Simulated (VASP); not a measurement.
# LiCl (Fm-3m) in VASP: single point with LDA

Aim: the single point of LiCl with LDA.

Everything below comes from runs of VASP 6.6.1. Logs are shortened: lines on timing, memory, paths and dates and some standing lists are left out, and cuts for length are marked.

### Step 1. The cell of the first run

It takes space group Fm-3m (No. 225, cubic). The conventional cell has a = 5.130 Å, b = 5.130 Å, c = 5.130 Å, α = 90.00°, β = 90.00°, γ = 90.00°. Within 3.4 Å of Li (site symmetry m-3m) lie 6 Cl at 2.56 Å. Within 3.4 Å of Cl (site symmetry m-3m) lie 6 Li at 2.56 Å.

### Step 2. Single point, LDA

File INCAR:

```
SYSTEM = LiCl
ALGO     = Normal         ! electronic algorithm
EDIFF    = 1E-6           ! SCF threshold, eV
ENCUT    = 750            ! plane-wave cutoff, eV
GGA_COMPAT= .False.      
ISIF     = 2              ! what is computed and relaxed
ISMEAR   = 0              ! smearing method
LASPH    = .True.         ! aspherical terms in the spheres
LCHARG   = .True.         ! write CHGCAR
LELF     = .True.         ! ELF
LREAL    = .False.        ! projectors in reciprocal space
LVHAR    = .True.       
LWAVE    = .False.        ! write WAVECAR
NBANDS   = 12             ! bands
NELM     = 120            ! most SCF steps
PREC     = Accurate       ! precision mode
SIGMA    = 0.01           ! smearing width, eV
```

File KPOINTS:

```
k-points
0
Gamma
  3 3 3
  0 0 0
```

File POSCAR:

```
LiCl
1.0
    3.6271330000      0.0000000000      0.0000000000
    1.8135665000      3.1411893209      0.0000000000
    1.8135665000      1.0470631070      2.9615416931
Li Cl
1 1
Direct
    0.0000000000      0.0000000000      0.0000000000
    0.5000000000      0.5000000000      0.5000000000
```

Potentials or basis: VASP PAW LDA potentials, release 64 (Li_sv, Cl).

Started as:

```console
$ cat potpaw_LDA.64/Li_sv/POTCAR potpaw_LDA.64/Cl/POTCAR > POTCAR
$ mpirun -np 1 vasp_std > vasp.out
```

OUTCAR:

```text
SYSTEM = LiCl
   EDIFF = 1E-6
   ENCUT = 750
   ISIF = 2
   ISMEAR = 0
   LASPH = .True.
   LREAL = .False.
   NELM = 120
   PREC = Accurate

 ion  position               nearest neighbor table
   1  0.000  0.000  0.000-   2 2.56   2 2.56   2 2.56   2 2.56   2 2.56   2 2.56
   2  0.500  0.500  0.500-   1 2.56   1 2.56   1 2.56   1 2.56   1 2.56   1 2.56

  LATTYP: Found a face centered cubic cell.
 ALAT       =     5.1295406811

  Lattice vectors:

 A1 = (   3.6271330000,   0.0000000000,   0.0000000000)
 A2 = (   1.8135665000,   3.1411893209,   0.0000000000)
 A3 = (   1.8135665000,   1.0470631070,   2.9615416931)

Analysis of symmetry for initial positions (statically):
=====================================================================
 Subroutine PRICEL returns:
 Original cell was already a primitive cell.

 Routine SETGRP: Setting up the symmetry group for a
 face centered cubic supercell.

 Subroutine GETGRP returns: Found 48 space group operations
 (whereof 48 operations were pure point group operations)
 out of a pool of 48 trial point group operations.

The static configuration has the point symmetry O_h .

Analysis of symmetry for dynamics (positions and initial velocities):
=====================================================================
 Subroutine PRICEL returns:
 Original cell was already a primitive cell.

 Routine SETGRP: Setting up the symmetry group for a
 face centered cubic supercell.

 Subroutine GETGRP returns: Found 48 space group operations
 (whereof 48 operations were pure point group operations)
 out of a pool of 48 trial point group operations.

The dynamic configuration has the point symmetry O_h .

 Subroutine INISYM returns: Found 48 space group operations
 (whereof 48 operations are pure point group operations),
 and found     1 'primitive' translations

----------------------------------------------------------------------------------------

                                     Primitive cell

  volume of cell :      33.7424

  direct lattice vectors                    reciprocal lattice vectors
     3.627133000  0.000000000  0.000000000     0.275699843 -0.159175379 -0.112553990
     1.813566500  3.141189321  0.000000000     0.000000000  0.318350758 -0.112553990
     1.813566500  1.047063107  2.961541693     0.000000000  0.000000000  0.337661969

  length of vectors
     3.627133000  3.627133000  3.627133000     0.337661969  0.337661969  0.337661969

  position of ions in fractional coordinates (direct lattice)
     0.000000000  0.000000000  0.000000000
     0.500000000  0.500000000  0.500000000

  ion indices of the primitive-cell ions
   primitive index   ion index
                 1           1
                 2           2

----------------------------------------------------------------------------------------

 KPOINTS: k-points

Automatic generation of k-mesh.
 Grid dimensions read from file:
 generate k-points for:    3    3    3

 Generating k-lattice:

  Cartesian coordinates                     Fractional coordinates (reciprocal lattice)
     0.091899948 -0.053058460 -0.037517997     0.333333333  0.000000000  0.000000000
     0.000000000  0.106116919 -0.037517997     0.000000000  0.333333333 -0.000000000
     0.000000000  0.000000000  0.112553990     0.000000000  0.000000000  0.333333333

  Length of vectors
     0.112553990  0.112553990  0.112553990

  Shift w.r.t. Gamma in fractional coordinates (k-lattice)
     0.000000000  0.000000000  0.000000000

 Subroutine IBZKPT returns following result:
 ===========================================

 Found      4 irreducible k-points:

 Following reciprocal coordinates:
            Coordinates               Weight
  0.000000  0.000000  0.000000      1.000000
  0.333333  0.000000 -0.000000      8.000000
  0.333333  0.333333  0.000000      6.000000
 -0.333333  0.333333  0.000000     12.000000
   k-points           NKPTS =      4   k-points in BZ     NKDIM =      4   number of bands    NBANDS=     12
   number of dos      NEDOS =    301   number of ions     NIONS =      2
   total plane-waves  NPLWV =  32768
   dimension x,y,z NGX =    32 NGY =   32 NGZ =   32
   dimension x,y,z NGXF=    64 NGYF=   64 NGZF=   64
   ions per type =               1   1
   NGX,Y,Z   is equivalent  to a cutoff of  14.67, 14.67, 14.67 a.u.
   NGXF,Y,Z  is equivalent  to a cutoff of  29.33, 29.33, 29.33 a.u.
 SYSTEM =  LiCl
   PREC   = accura    normal or accurate (medium, high low for compatibility)
   ISTART =      0    job   : 0-new  1-cont  2-samecut
   ICHARG =      2    charge: 1-file 2-atom 10-const
   ISPIN  =      1    spin polarized calculation?
   LNONCOLLINEAR =      F non collinear calculations
   LSORBIT =      F    spin-orbit coupling
   LASPH  =      T    aspherical Exc in radial PAW
   ENCUT  =  750.0 eV  55.12 Ry    7.42 a.u.   8.10  8.10  8.10*2*pi/ulx,y,z
   NELM   =    120;   NELMIN=  2; NELMDL= -5     # of ELM steps
   EDIFF  = 0.1E-05   stopping-criterion for ELM
   LREAL  =      F    real-space projection
   EDIFFG = 0.1E-04   stopping-criterion for IOM
   NSW    =      0    number of steps for IOM
   IBRION =     -1    ionic relax: 0-MD 1-quasi-New 2-CG
   NFREE  =      0    steps in history (QN), initial steepest desc. (CG)
   ISIF   =      2    stress and relaxation
   ISYM   =      2    0-nonsym 1-usesym 2-fastsym
   POTIM  = 0.5000    time-step for ionic-motion
   TEBEG  =    0.0;   TEEND  =   0.0 temperature during run
   PSTRESS=    0.0 pullay stress
   NELECT =      10.0000    total number of electrons
   NUPDOWN=      -1.0000    fix difference up-down
   EMIN   =  10.00;   EMAX   =-10.00  energy-range for DOS
   EFERMI =   0.00;   METHOD = LEGACY
   ISMEAR =     0;   SIGMA  =   0.01  broadening in eV -4-tet -1-fermi 0-gaus
   EFERMI_NEDOS =   21; number of points for ismear=-14 and -15
   IALGO  =     38    algorithm
   IMIX   =      4    mixing-type and parameters
     AMIX     =   0.40;   BMIX     =  1.00
     AMIX_MAG =   1.60;   BMIX_MAG =  1.00
  volume/ion in A,a.u.               =      16.87       113.85
  Fermi-wavevector in a.u.,A,eV,Ry     =   1.091481  2.062601 16.209052  1.191332
  Thomas-Fermi vector in A             =   2.227728
   LORBIT       =      0    0 simple, 1 ext, 2 COOP (PROOUT), +10 PAW based schemes
   GGA     = CA    functional components
   LHFCALC =     F    Hartree Fock is set to
   AEXX    =    0.0000 exact exchange contribution
   IVDW    =     0    specifies the selected vdW correction
   LEPSILON=     F    determine dielectric tensor
   LRPA    =     F    only Hartree local field effects (RPA)
 non-spin polarized calculation
 Gauss-broadening in eV      SIGMA  =   0.01
  energy-cutoff  :      750.00
  volume of cell :       33.74
 maximum number of plane-waves:      1591
   NGX = 17   NGY = 17   NGZ = 17

 number of electron      10.0000002 magnetization

 Free energy of the ion-electron system (eV)
  ---------------------------------------------------
  ext. energy  EPLUGINS =         0.00000000
  ---------------------------------------------------
  free energy    TOTEN  =        -7.99990855 eV

  energy without entropy =       -7.99990855  energy(sigma->0) =       -7.99990855

 E-fermi :   0.5780     XC(G=0):  -9.1553

 val. band max:        0.4933109295   @ k =   0.0000   0.0000   0.0000
 cond. band min:       6.4641841288   @ k =   0.0000   0.0000   0.0000
 fundamental gap:      5.9708731994
 Fermi energy:         0.5780431117

 k-point     1 :       0.0000    0.0000    0.0000
  band No.  band energies     occupation
      1     -42.0317      2.00000
      2     -12.8311      2.00000
      3       0.4933      2.00000
      4       0.4933      2.00000
      5       0.4933      2.00000
      6       6.4642      0.00000
      7      12.2019      0.00000
      8      12.2019      0.00000
      9      12.2019      0.00000
     10      14.5630      0.00000
     11      14.5630      0.00000
     12      14.5630      0.00000

 k-point     2 :       0.3333    0.0000   -0.0000
  band No.  band energies     occupation
      1     -42.0293      2.00000
      2     -12.4018      2.00000
      3      -1.8098      2.00000
      4       0.2927      2.00000
      5       0.2927      2.00000
      6       7.1834      0.00000
      7      10.2173      0.00000
      8      10.2173      0.00000
      9      11.9044      0.00000
     10      15.3959      0.00000
     11      15.3959      0.00000
     12      16.0704      0.00000

 k-point     3 :       0.3333    0.3333    0.0000
  band No.  band energies     occupation
      1     -42.0285      2.00000
      2     -12.2282      2.00000
      3      -1.7997      2.00000
      4      -0.3951      2.00000
      5      -0.3951      2.00000
      6       8.5828      0.00000
      7       9.0407      0.00000
      8      10.7104      0.00000
      9      13.2862      0.00000
     10      13.2862      0.00000
     11      16.6477      0.00000
     12      19.1745      0.00000

 k-point     4 :      -0.3333    0.3333    0.0000
  band No.  band energies     occupation
      1     -42.0277      2.00000
      2     -12.0561      2.00000
      3      -1.7812      2.00000
      4      -1.6150      2.00000
      5      -0.1777      2.00000
      6       8.2956      0.00000
      7      10.8151      0.00000
      8      11.1381      0.00000
      9      11.1833      0.00000
     10      14.6735      0.00000
     11      16.4429      0.00000
     12      18.5701      0.00000

------------------------ aborting loop because EDIFF is reached ----------------------------------------

  FORCE on cell =-STRESS in cart. coord.  units (eV):
  Direction    XX          YY          ZZ          XY          YZ          ZX
  --------------------------------------------------------------------------------------
  -------------------------------------------------------------------------------------
  Total       -0.5312480     -0.5312480     -0.5312480     -0.0000000     -0.0000000      0.0000000
  in kB      -25.2250723    -25.2250723    -25.2250723     -0.0000000     -0.0000000      0.0000000
  external PRESSURE =     -25.2250723 kB  Pullay stress =       0.0000000 kB

 VOLUME and BASIS-vectors are now :
 -----------------------------------------------------------------------------
  energy-cutoff  :      750.00
  volume of cell :       33.74
      direct lattice vectors                 reciprocal lattice vectors
     3.627133000  0.000000000  0.000000000     0.275699843 -0.159175379 -0.112553990
     1.813566500  3.141189321  0.000000000     0.000000000  0.318350758 -0.112553990
     1.813566500  1.047063107  2.961541693     0.000000000  0.000000000  0.337661969

 POSITION                                       TOTAL-FORCE (eV/Angst)
 -----------------------------------------------------------------------------------
      0.00000      0.00000      0.00000         0.000000      0.000000      0.000000
      3.62713      2.09413      1.48077        -0.000000     -0.000000      0.000000
 -----------------------------------------------------------------------------------
    total drift:                               -0.000000      0.000000     -0.000000

  FREE ENERGIE OF THE ION-ELECTRON SYSTEM (eV)
  ---------------------------------------------------
  free  energy   TOTEN  =        -7.9999085535 eV

  energy  without entropy=       -7.9999085535  energy(sigma->0) =       -7.99990855
```

It took 6.6 s on 1 thread of Intel Xeon 8259CL, shared host; peak memory 0.14 GiB.

Results:

```yaml
Free_energy: -7.9999 eV
Pressure: -2.5 GPa
Band_gap_on_the_k_mesh: 5.97 eV
```

Caveat: the k points lie up to 0.71 Å⁻¹ apart.
